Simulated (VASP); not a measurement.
# Cs2VO2 (I4/mmm) in VASP: single point with r2SCAN

Aim: the single point of Cs2VO2 with r2SCAN.

All numbers are computed with VASP 6.6.1; they aren't measurements. Logs are shortened: lines on timing, memory, paths and dates and some standing lists are left out, and cuts for length are marked.

## Step 1: The cell of the first run

The structure is tetragonal, space group I4/mmm (No. 139). Conventional cell: a = 4.137 Å, b = 4.137 Å, c = 15.433 Å, α = 90.00°, β = 90.00°, γ = 90.00°. Cs (site symmetry 4mm) has 5 O at 3.01 to 3.49 Å and 4 V at 3.83 Å and 8 Cs at 4.02 to 4.14 Å within 4.2 Å. Within 2.3 Å of O (site symmetry 4mm) lie 1 V at 1.75 Å. V (site symmetry 4/mmm) has 2 O at 1.75 Å within 2.3 Å.

## Step 2: Single point, r2SCAN

The input, POSCAR:

```
Cs2VO2
1.0
    0.0000000000      4.1369957871      0.0000000000
    4.1369957871      0.0000000000      0.0000000000
    2.0684978935      2.0684978935     -7.7166874300
Cs O V
2 2 1
Direct
    0.3395271895      0.3395271895      0.3209456209
    0.6604728105      0.6604728105      0.6790543791
    0.1132343246      0.1132343246      0.7735313509
    0.8867656754      0.8867656754      0.2264686491
    0.0000000000      0.0000000000      0.0000000000
```

The input, INCAR.step1:

```
PREC = Accurate
ENCUT = 910
ISMEAR = -1
SIGMA = 0.1153
LREAL = False
LASPH = True
NELM = 120
NBANDS = 30
GGA = PE
ALGO = Normal
EDIFF = 1E-5
LWAVE = True
LCHARG = False
GGA_COMPAT = False
```

The input, INCAR.step2:

```
PREC = Accurate
ENCUT = 910
EDIFF = 1E-6
ISMEAR = -1
SIGMA = 0.1153
LREAL = False
LASPH = True
NELM = 120
ALGO = Normal
ISIF = 2
LWAVE = False
LCHARG = False
METAGGA = R2SCAN
LMIXTAU = True
NBANDS = 30
ISTART = 1
GGA_COMPAT = False
```

The input, KPOINTS:

```
regular mesh
0
Gamma
  7 7 7
```

Potentials or basis: VASP PAW PBE potentials, release 64 (Cs_sv, O_h, V_sv).

Started as:

```bash
cat potpaw_PBE.64/Cs_sv/POTCAR potpaw_PBE.64/O_h/POTCAR potpaw_PBE.64/V_sv/POTCAR > POTCAR
cp INCAR.step1 INCAR
mpirun -np 1 vasp_std > vasp.out
cp INCAR.step2 INCAR
mpirun -np 1 vasp_std > vasp.out
```

OUTCAR:

```text
PREC = Accurate
   ENCUT = 910
   EDIFF = 1E-6
   ISMEAR = -1
   LREAL = False
   LASPH = True
   NELM = 120
   ISIF = 2
   METAGGA = R2SCAN
   ISTART = 1

 ion  position               nearest neighbor table
   1  0.340  0.340  0.321-
   2  0.660  0.660  0.679-
   3  0.113  0.113  0.774-   5 1.75
   4  0.887  0.887  0.226-   5 1.75
   5  0.000  0.000  0.000-   3 1.75   4 1.75

  LATTYP: Found a body centered tetragonal cell.
 ALAT       =     4.1369957871
 C/A-ratio  =     3.7305754355

  Lattice vectors:

 A1 = (  -2.0684978935,   2.0684978936,   7.7166874300)
 A2 = (   2.0684978936,  -2.0684978935,   7.7166874300)
 A3 = (   2.0684978935,   2.0684978935,  -7.7166874300)

Analysis of symmetry for initial positions (statically):
=====================================================================
 Subroutine PRICEL returns:
 Original cell was already a primitive cell.

 Routine SETGRP: Setting up the symmetry group for a
 body centered tetragonal supercell.

 Subroutine GETGRP returns: Found 16 space group operations
 (whereof 16 operations were pure point group operations)
 out of a pool of 16 trial point group operations.

The static configuration has the point symmetry D_4h.

Analysis of symmetry for dynamics (positions and initial velocities):
=====================================================================
 Subroutine PRICEL returns:
 Original cell was already a primitive cell.

 Routine SETGRP: Setting up the symmetry group for a
 body centered tetragonal supercell.

 Subroutine GETGRP returns: Found 16 space group operations
 (whereof 16 operations were pure point group operations)
 out of a pool of 16 trial point group operations.

The dynamic configuration has the point symmetry D_4h.

 Subroutine INISYM returns: Found 16 space group operations
 (whereof 16 operations are pure point group operations),
 and found     1 'primitive' translations

----------------------------------------------------------------------------------------

                                     Primitive cell

  volume of cell :     132.0691

  direct lattice vectors                    reciprocal lattice vectors
[... 88 lines left out ...]
   LNONCOLLINEAR =      F non collinear calculations
   LSORBIT =      F    spin-orbit coupling
   LASPH  =      T    aspherical Exc in radial PAW
   ENCUT  =  910.0 eV  66.88 Ry    8.18 a.u.  10.18 10.18 20.30*2*pi/ulx,y,z
   NELM   =    120;   NELMIN=  2; NELMDL=  0     # of ELM steps
   EDIFF  = 0.1E-05   stopping-criterion for ELM
   LREAL  =      F    real-space projection
   EDIFFG = 0.1E-04   stopping-criterion for IOM
   NSW    =      0    number of steps for IOM
   IBRION =     -1    ionic relax: 0-MD 1-quasi-New 2-CG
   NFREE  =      0    steps in history (QN), initial steepest desc. (CG)
   ISIF   =      2    stress and relaxation
   ISYM   =      2    0-nonsym 1-usesym 2-fastsym
   POTIM  = 0.5000    time-step for ionic-motion
   TEBEG  =    0.0;   TEEND  =   0.0 temperature during run
   PSTRESS=    0.0 pullay stress
   NELECT =      43.0000    total number of electrons
   NUPDOWN=      -1.0000    fix difference up-down
   EMIN   =  10.00;   EMAX   =-10.00  energy-range for DOS
   EFERMI =   0.00;   METHOD = LEGACY
   ISMEAR =    -1;   SIGMA  =   0.12  broadening in eV -4-tet -1-fermi 0-gaus
   EFERMI_NEDOS =   21; number of points for ismear=-14 and -15
   IALGO  =     38    algorithm
   IMIX   =      4    mixing-type and parameters
     AMIX     =   0.40;   BMIX     =  1.00
     AMIX_MAG =   1.60;   BMIX_MAG =  1.00
  volume/ion in A,a.u.               =      26.41       178.25
  Fermi-wavevector in a.u.,A,eV,Ry     =   1.126239  2.128283 17.257829  1.268415
  Thomas-Fermi vector in A             =   2.262920
   LORBIT       =      0    0 simple, 1 ext, 2 COOP (PROOUT), +10 PAW based schemes
   METAGGA = R2SCAN    functional components
   LHFCALC =     F    Hartree Fock is set to
   AEXX    =    0.0000 exact exchange contribution
   IVDW    =     0    specifies the selected vdW correction
   LEPSILON=     F    determine dielectric tensor
   LRPA    =     F    only Hartree local field effects (RPA)
 non-spin polarized calculation
  energy-cutoff  :      910.00
  volume of cell :      132.07
 maximum number of plane-waves:      8261
 NGX is ok and might be reduce to    42
   NGX = 21   NGY = 21   NGZ = 41

 number of electron      43.0000001 magnetization

 Free energy of the ion-electron system (eV)
  ---------------------------------------------------
  ext. energy  EPLUGINS =         0.00000000
  ---------------------------------------------------
  free energy    TOTEN  =       -82.92435124 eV

  energy without entropy =      -82.81737115  energy(sigma->0) =      -82.87086119

 E-fermi :   3.1296     XC(G=0):  -9.2130

 val. band max:        2.8636459749   @ k =  -0.4286   0.2857  -0.0000
 cond. band min:       3.1943368376   @ k =  -0.4286   0.4286   0.0000
 fundamental gap:      0.3306908627
 Fermi energy:         3.1295900728

 k-point     1 :       0.0000    0.0000    0.0000
  band No.  band energies     occupation
      1     -64.3263      2.00000
      2     -37.4185      2.00000
      3     -36.9425      2.00000
      4     -36.9425      2.00000
      5     -20.2066      2.00000
      6     -19.9792      2.00000
[... 781 lines left out ...]
     29       7.6411      0.00000
     30       8.1247      0.00000

 [... further k-points ...]

------------------------ aborting loop because EDIFF is reached ----------------------------------------

  FORCE on cell =-STRESS in cart. coord.  units (eV):
  Direction    XX          YY          ZZ          XY          YZ          ZX
  --------------------------------------------------------------------------------------
  -------------------------------------------------------------------------------------
  Total        0.0661766      0.0661766      0.4706227      0.0000000      0.0000000      0.0000000
  in kB        0.8028122      0.8028122      5.7092939      0.0000000      0.0000000      0.0000000
  external PRESSURE =       2.4383061 kB  Pullay stress =       0.0000000 kB

 VOLUME and BASIS-vectors are now :
 -----------------------------------------------------------------------------
  energy-cutoff  :      910.00
  volume of cell :      132.07
      direct lattice vectors                 reciprocal lattice vectors
     0.000000000  4.136995787  0.000000000     0.000000000  0.241721300  0.064794642
     4.136995787  0.000000000  0.000000000     0.241721300  0.000000000  0.064794642
     2.068497894  2.068497894 -7.716687430     0.000000000  0.000000000 -0.129589284

 POSITION                                       TOTAL-FORCE (eV/Angst)
 -----------------------------------------------------------------------------------
      2.06850      2.06850     -2.47664        -0.000000     -0.000000     -0.014649
      4.13700      4.13700     -5.24005         0.000000      0.000000      0.014649
      2.06850      2.06850     -5.96910         0.000000      0.000000      0.128093
      4.13700      4.13700     -1.74759        -0.000000     -0.000000     -0.128093
      0.00000      0.00000      0.00000        -0.000000     -0.000000      0.000000
 -----------------------------------------------------------------------------------
    total drift:                                0.000000      0.000000      0.000000

  FREE ENERGIE OF THE ION-ELECTRON SYSTEM (eV)
  ---------------------------------------------------
  free  energy   TOTEN  =       -82.9243512352 eV

  energy  without entropy=      -82.8173711515  energy(sigma->0) =      -82.87086119
```

OUTCAR.step1:

```text
PREC = Accurate
   ENCUT = 910
   ISMEAR = -1
   LREAL = False
   LASPH = True
   NELM = 120
[... 1024 lines left out ...]
      2.06850      2.06850     -5.96910         0.000000      0.000000      0.261392
      4.13700      4.13700     -1.74759        -0.000000     -0.000000     -0.261392
      0.00000      0.00000      0.00000         0.000000      0.000000      0.000000
 -----------------------------------------------------------------------------------
    total drift:                                0.000000      0.000000      0.000000

  FREE ENERGIE OF THE ION-ELECTRON SYSTEM (eV)
  ---------------------------------------------------
  free  energy   TOTEN  =       -26.7319608331 eV

  energy  without entropy=      -26.5124604386  energy(sigma->0) =      -26.62221064
```

OSZICAR.step1:

```text
N       E                     dE             d eps       ncg     rms          rms(c)
DAV:   1     0.521856651643E+03    0.52186E+03   -0.26321E+04  2400   0.198E+03
DAV:   2     0.440753622947E+02   -0.47778E+03   -0.45706E+03  2942   0.409E+02
DAV:   3    -0.332564640425E+02   -0.77332E+02   -0.75819E+02  3220   0.140E+02
DAV:   4    -0.363219201065E+02   -0.30655E+01   -0.30542E+01  2852   0.270E+01
DAV:   5    -0.363973072297E+02   -0.75387E-01   -0.75360E-01  3258   0.435E+00    0.300E+01
DAV:   6    -0.366615526412E+02   -0.26425E+00   -0.11684E+02  3204   0.658E+01    0.387E+01
DAV:   7    -0.289441797020E+02    0.77174E+01   -0.18159E+02  3058   0.621E+01    0.146E+01
DAV:   8    -0.275539213391E+02    0.13903E+01   -0.73098E+00  2706   0.134E+01    0.854E+00
DAV:   9    -0.267354685653E+02    0.81845E+00   -0.31012E+00  3286   0.101E+01    0.194E+00
DAV:  10    -0.267392727170E+02   -0.38042E-02   -0.29856E-01  2722   0.331E+00    0.134E+00
DAV:  11    -0.267356804979E+02    0.35922E-02   -0.93930E-02  3066   0.214E+00    0.789E-01
DAV:  12    -0.267319191248E+02    0.37614E-02   -0.28386E-02  3158   0.113E+00    0.268E-01
DAV:  13    -0.267320779427E+02   -0.15882E-03   -0.10097E-03  3050   0.170E-01    0.185E-01
DAV:  14    -0.267319527475E+02    0.12520E-03   -0.67881E-04  3270   0.168E-01    0.300E-02
DAV:  15    -0.267319608331E+02   -0.80856E-05   -0.54018E-05  2732   0.392E-02
   1 F= -.26731961E+02 E0= -.26622211E+02  d E =-.219500E+00
```

Wall time 22 min (1 thread of Intel Xeon 6975P-C (Granite Rapids), shared host); peak memory 0.66 GiB.

Results:

```
Free energy            : -82.9244 eV
Pressure               : 0.2 GPa
Largest force          : 0.128 eV/Å
Band gap on the k mesh : zero (an odd number of electrons rules out a gap without spin polarisation)
```

Forces in eV/Å, atoms in the order of the input:
```
Cs   0.000  0.000 -0.015
Cs   0.000  0.000  0.015
O    0.000  0.000  0.128
O    0.000  0.000 -0.128
V    0.000  0.000  0.000
```

Caveat: the cutoff is under 1.25 times the usual one of these potentials, so pressure, stress and relaxed cells hold a basis-set (Pulay) error; the PAW data sets were made with another functional, which shifts forces and pressure a little; spin-orbit coupling is left out, which moves the levels of the heavy elements; an odd number of electrons without spin polarisation forces a metal; a magnetic or distorted state may lie lower; the run has no spin polarisation. With open d or f shells a metallic result of r2SCAN can be an artefact of self-interaction; +U or a hybrid may open a gap.
